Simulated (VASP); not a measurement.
# Br2 in VASP: relaxation of the atoms with PBEsol

Aim: the relaxation of the atoms of Br2 with PBEsol.

All numbers are computed with VASP 6.6.1; they aren't measurements. Logs are shortened: lines on timing, memory, paths and dates and some standing lists are left out, and cuts for length are marked.

## Step 1: The cell of the first run

The cell holds a molecule in a box, 2 atoms: a = 13.000 Å, b = 13.300 Å, c = 13.600 Å, α = 90.00°, β = 90.00°, γ = 90.00°.

## Step 2: Relaxation of the atoms, PBEsol

Input file INCAR:

```
ALGO = Normal
EDIFF = 1E-7
EDIFFG = -0.005
ENCUT = 450
GGA = PS
GGA_COMPAT = F
IBRION = 2
ISIF = 2
ISMEAR = 0
LASPH = T
LCHARG = F
LREAL = F
LWAVE = F
NELM = 120
NELMDL = -8
NELMIN = 4
NSW = 60
PREC = Accurate
SIGMA = 0.01
```

Input file KPOINTS:

```
k-points
0
Gamma
  1 1 1
```

Input file POSCAR:

```
Br
1.0
   13.0000000000      0.0000000000      0.0000000000
    0.0000000000     13.3000000000      0.0000000000
    0.0000000000      0.0000000000     13.6000000000
Br
2
Direct
    0.4111538462      0.5000000000      0.5000000000
    0.5888461538      0.5000000000      0.5000000000
```

Potentials or basis: VASP PAW PBE potentials, release 64 (Br).

The run is started by

```sh
$ cat potpaw_PBE.64/Br/POTCAR > POTCAR
$ mpirun -np 1 vasp_gam > vasp.out
```

OUTCAR:

```text
EDIFF = 1E-7
   EDIFFG = -0.005
   ENCUT = 450
   GGA = PS
   IBRION = 2
   ISIF = 2
   ISMEAR = 0
   LASPH = T
   LREAL = F
   NELM = 120
   NELMDL = -8
   NELMIN = 4
   NSW = 60
   PREC = Accurate

 ion  position               nearest neighbor table
   1  0.411  0.500  0.500-   2 2.31
   2  0.589  0.500  0.500-   1 2.31

  LATTYP: Found a simple orthorhombic cell.
 ALAT       =    13.0000000000
 B/A-ratio  =     1.0230769231
 C/A-ratio  =     1.0461538462

  Lattice vectors:

 A1 = (  13.0000000000,   0.0000000000,   0.0000000000)
 A2 = (   0.0000000000,  13.3000000000,   0.0000000000)
 A3 = (   0.0000000000,   0.0000000000,  13.6000000000)

Analysis of symmetry for initial positions (statically):
=====================================================================
 Subroutine PRICEL returns:
 Original cell was already a primitive cell.

 Routine SETGRP: Setting up the symmetry group for a
 simple orthorhombic supercell.

 Subroutine GETGRP returns: Found  8 space group operations
 (whereof  8 operations were pure point group operations)
 out of a pool of  8 trial point group operations.

The static configuration has the point symmetry D_2h.

Analysis of symmetry for dynamics (positions and initial velocities):
=====================================================================
 Subroutine PRICEL returns:
 Original cell was already a primitive cell.

 Routine SETGRP: Setting up the symmetry group for a
 simple orthorhombic supercell.

 Subroutine GETGRP returns: Found  8 space group operations
 (whereof  8 operations were pure point group operations)
 out of a pool of  8 trial point group operations.

The dynamic configuration has the point symmetry D_2h.

 Subroutine INISYM returns: Found  8 space group operations
 (whereof  8 operations are pure point group operations),
 and found     1 'primitive' translations

----------------------------------------------------------------------------------------

                                     Primitive cell

  volume of cell :    2351.4400

  direct lattice vectors                    reciprocal lattice vectors
[... 51 lines left out ...]
   NGX,Y,Z   is equivalent  to a cutoff of  11.51, 12.00, 11.74 a.u.
   NGXF,Y,Z  is equivalent  to a cutoff of  23.02, 24.00, 23.47 a.u.
 SYSTEM =  unknown system
   PREC   = accura    normal or accurate (medium, high low for compatibility)
   ISTART =      0    job   : 0-new  1-cont  2-samecut
   ICHARG =      2    charge: 1-file 2-atom 10-const
   ISPIN  =      1    spin polarized calculation?
   LNONCOLLINEAR =      F non collinear calculations
   LSORBIT =      F    spin-orbit coupling
   LASPH  =      T    aspherical Exc in radial PAW
   ENCUT  =  450.0 eV  33.07 Ry    5.75 a.u.  22.49 23.00 23.52*2*pi/ulx,y,z
   NELM   =    120;   NELMIN=  4; NELMDL= -8     # of ELM steps
   EDIFF  = 0.1E-06   stopping-criterion for ELM
   LREAL  =      F    real-space projection
   EDIFFG = -.5E-02   stopping-criterion for IOM
   NSW    =     60    number of steps for IOM
   IBRION =      2    ionic relax: 0-MD 1-quasi-New 2-CG
   NFREE  =      1    steps in history (QN), initial steepest desc. (CG)
   ISIF   =      2    stress and relaxation
   ISYM   =      2    0-nonsym 1-usesym 2-fastsym
   POTIM  = 0.5000    time-step for ionic-motion
   TEBEG  =    0.0;   TEEND  =   0.0 temperature during run
   PSTRESS=    0.0 pullay stress
   NELECT =      14.0000    total number of electrons
   NUPDOWN=      -1.0000    fix difference up-down
   EMIN   =  10.00;   EMAX   =-10.00  energy-range for DOS
   EFERMI =   0.00;   METHOD = LEGACY
   ISMEAR =     0;   SIGMA  =   0.01  broadening in eV -4-tet -1-fermi 0-gaus
   EFERMI_NEDOS =   21; number of points for ismear=-14 and -15
   IALGO  =     38    algorithm
   IMIX   =      4    mixing-type and parameters
     AMIX     =   0.40;   BMIX     =  1.00
     AMIX_MAG =   1.60;   BMIX_MAG =  1.00
  volume/ion in A,a.u.               =    1175.72      7934.15
  Fermi-wavevector in a.u.,A,eV,Ry     =   0.296715  0.560710  1.197854  0.088040
  Thomas-Fermi vector in A             =   1.161512
   LORBIT       =      0    0 simple, 1 ext, 2 COOP (PROOUT), +10 PAW based schemes
   GGA     = PS    functional components
   LHFCALC =     F    Hartree Fock is set to
   AEXX    =    0.0000 exact exchange contribution
   IVDW    =     0    specifies the selected vdW correction
   LEPSILON=     F    determine dielectric tensor
   LRPA    =     F    only Hartree local field effects (RPA)
 conjugate gradient relaxation of ions
 non-spin polarized calculation
 Gauss-broadening in eV      SIGMA  =   0.01
  energy-cutoff  :      450.00
  volume of cell :     2351.44
 maximum number of plane-waves:     25485
 NGX is ok and might be reduce to    90

--------------------------------------- Ionic step        1  -------------------------------------------

 number of electron      13.9999998 magnetization

 Free energy of the ion-electron system (eV)
  ---------------------------------------------------
  ext. energy  EPLUGINS =         0.00000000
  ---------------------------------------------------
  free energy    TOTEN  =        -3.24585531 eV

  energy without entropy =       -3.24585531  energy(sigma->0) =       -3.24585531

------------------------ aborting loop because EDIFF is reached ----------------------------------------

  FORCE on cell =-STRESS in cart. coord.  units (eV):
  Direction    XX          YY          ZZ          XY          YZ          ZX
  --------------------------------------------------------------------------------------
  -------------------------------------------------------------------------------------
  Total       -0.8201622     -0.0156382     -0.0154849      0.0000000      0.0000000      0.0000000
  in kB       -0.5588258     -0.0106552     -0.0105508      0.0000000      0.0000000      0.0000000
  external PRESSURE =      -0.1933439 kB  Pullay stress =       0.0000000 kB
[... 59 lines left out ...]
--------------------------------------- Ionic step        3  -------------------------------------------

 number of electron      13.9999999 magnetization

 Free energy of the ion-electron system (eV)
  ---------------------------------------------------
  ext. energy  EPLUGINS =         0.00000000
  ---------------------------------------------------
  free energy    TOTEN  =        -3.25010913 eV

  energy without entropy =       -3.25010913  energy(sigma->0) =       -3.25010913

 E-fermi :  -6.5563     XC(G=0):  -0.4809

 val. band max:       -6.6337974836   @ k =   0.0000   0.0000   0.0000
 cond. band min:      -4.3669431792   @ k =   0.0000   0.0000   0.0000
 fundamental gap:      2.2668543044
 Fermi energy:        -6.5562764582

 k-point     1 :       0.0000    0.0000    0.0000
  band No.  band energies     occupation
      1     -21.9114      2.00000
      2     -18.9839      2.00000
      3     -10.7345      2.00000
      4      -8.7153      2.00000
      5      -8.7153      2.00000
      6      -6.6338      2.00000
      7      -6.6338      2.00000
      8      -4.3669      0.00000
      9      -0.3647      0.00000
     10       0.5246      0.00000
     11       0.6503      0.00000
[... 27 lines left out ...]
  FREE ENERGIE OF THE ION-ELECTRON SYSTEM (eV)
  ---------------------------------------------------
  free  energy   TOTEN  =        -3.2501091278 eV

  energy  without entropy=       -3.2501091278  energy(sigma->0) =       -3.25010913

 reached required accuracy - stopping structural energy minimisation
```

CONTCAR:

```text
Br
   1.00000000000000
    13.0000000000000000    0.0000000000000000    0.0000000000000000
     0.0000000000000000   13.3000000000000007    0.0000000000000000
     0.0000000000000000    0.0000000000000000   13.5999999999999996
  Br
     2
Direct
     0.4120708162390797    0.5000000000000000    0.5000000000000000
     0.5879291837609204    0.5000000000000000    0.5000000000000000

  0.00000000E+00  0.00000000E+00  0.00000000E+00
  0.00000000E+00  0.00000000E+00  0.00000000E+00
```

It took 5.8 min on 1 thread of Intel Xeon (Emerald Rapids), shared host; peak memory 1.4 GiB.

What came out:

| Quantity | Value |
| --- | --- |
| Free energy | -3.2501 eV |
| Energy gained by relaxing | 2.1 meV/atom |
| Ionic steps | 3 |
| Gap between the frontier levels | 2.27 eV |

Step by step:
| step | energy change (eV) | largest force (eV/Å) | pressure (GPa) |
| --- | --- | --- | --- |
| 1 | 0.0000 | 0.3507 | -0.02 |
| 2 | -0.0035 | 0.1591 | 0.01 |
| 3 | -0.0043 | 0.0005 | 0.00 |

Final structure:
```yaml
crystal:
  lattice:
    - [13.00000, 0.00000, 0.00000]
    - [0.00000, 13.30000, 0.00000]
    - [0.00000, 0.00000, 13.60000]
  atoms:
    - { symbol: Br, position: [0.41207, 0.50000, 0.50000] }
    - { symbol: Br, position: [0.58793, 0.50000, 0.50000] }
```

Levels at points of the mesh, in eV from the valence-band top:
| k point | band 3 | band 4 | band 5 | band 6 | band 7 | band 8 | band 9 | band 10 | band 11 |
| --- | --- | --- | --- | --- | --- | --- | --- | --- | --- |
| (0.00, 0.00, 0.00) | -4.10 | -2.08 | -2.08 | 0.00 | 0.00 | 2.27 | 6.27 | 7.16 | 7.28 |

Caveat: the PAW data sets were made with another functional, which shifts forces and pressure a little.
